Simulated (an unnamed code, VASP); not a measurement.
Br in VASP and in the unnamed code

The input INCAR:

```
SYSTEM = Br
PREC = Accurate
ENCUT = 520
EDIFF = 1E-6
ISMEAR = 0
SIGMA = 0.1
LREAL = .FALSE.
LASPH = .TRUE.
NELM = 80
ALGO = Normal
ISIF = 2
LWAVE = .FALSE.
LCHARG = .TRUE.
GGA = PE
LELF = .TRUE.
LVHAR = .TRUE.
NBANDS = 22
```

The input KPOINTS:

```
Automatic mesh
0
G
  3 3 3
  0 0 0
```

POSCAR

```
Br
1.0
    3.2038498000      1.8497435400      3.9669603300
   -3.2038498000      1.8497435400      3.9669603300
    0.0000000000     -3.6994870900      3.9669603300
Br
4
Direct
    0.1847729300      0.1847729300      0.1847729300
    0.8152270700      0.8152270700      0.8152270700
    0.5000000000      0.5000000000      0.5000000000
    0.0000000000      0.0000000000      0.0000000000
```

Input for the unnamed code:

```yaml
crystal:
  lattice:
    - [3.2038498, 1.84974354, 3.96696033]
    - [-3.2038498, 1.84974354, 3.96696033]
    - [0.0, -3.69948709, 3.96696033]
  atoms:
    - { symbol: Br, position: [0.18477293, 0.18477293, 0.18477293] }
    - { symbol: Br, position: [0.81522707, 0.81522707, 0.81522707] }
    - { symbol: Br, position: [0.5, 0.5, 0.5] }
    - { symbol: Br, position: [0.0, 0.0, 0.0] }
basis:
  ecutwfc: 420
kpoints:
  mp_grid: { grid: [3, 3, 3] }
hamiltonian:
  xc: pbe
scf:
  occupations: { method: gaussian, width: 0.1 }
  lower_state_search: "off"
output:
  forces: true
  stress: true
  eigenvalues: true
```

Alike in both runs: task single point; functional PBE; k mesh 3 × 3 × 3; occupations gaussian, width 0.1 eV; no spin polarisation.

```csv
,VASP,unnamed code
version,VASP 6.6.1,unnamed code
potentials or method,"VASP PAW PBE potentials, release 64 (Br)","scalar-relativistic, plane waves, PAW"
plane-wave cutoff (eV),520,420
valence electrons in the cell,28,28
```

The unnamed code gave:

```
gap on the k mesh at the Fermi level (eV)                     : none
pressure (GPa)                                                : 7.5
traceless stress, the component that is largest in VASP (GPa) : 15.93
rms of the force components (eV/Å)                            : 1.876
```

Which values does VASP return?

gap on the k mesh at the Fermi level (eV): none; pressure (GPa): 7.5; traceless stress, the component that is largest in VASP (GPa): 15.97; rms of the force components (eV/Å): 1.881.

Atom by atom the forces differ by 0.006 eV/Å (rms over components). A gap of «none» marks a metal or a gap that the smearing closes.

The k mesh is coarse, so the values compare programs but aren't converged.

Cost of the runs:

|  | VASP | unnamed code |
| --- | --- | --- |
| wall time | not given | 1.4 s |
| run on | 1 core | 1 thread |
| processor | Intel Xeon 8259CL | Arm Neoverse V2 |
| launch command | `mpirun -np 1 vasp_std > vasp.out` | `dft run input.yaml --threads 1 --pin off --max-ram 2560MiB --backend cpu --events-out ev --progress --plain --runs-dir out` |

Each time is that of a single run on a host shared with other jobs, which can slow it. A run may also have computed things that aren't shown. The unnamed code was a development build.
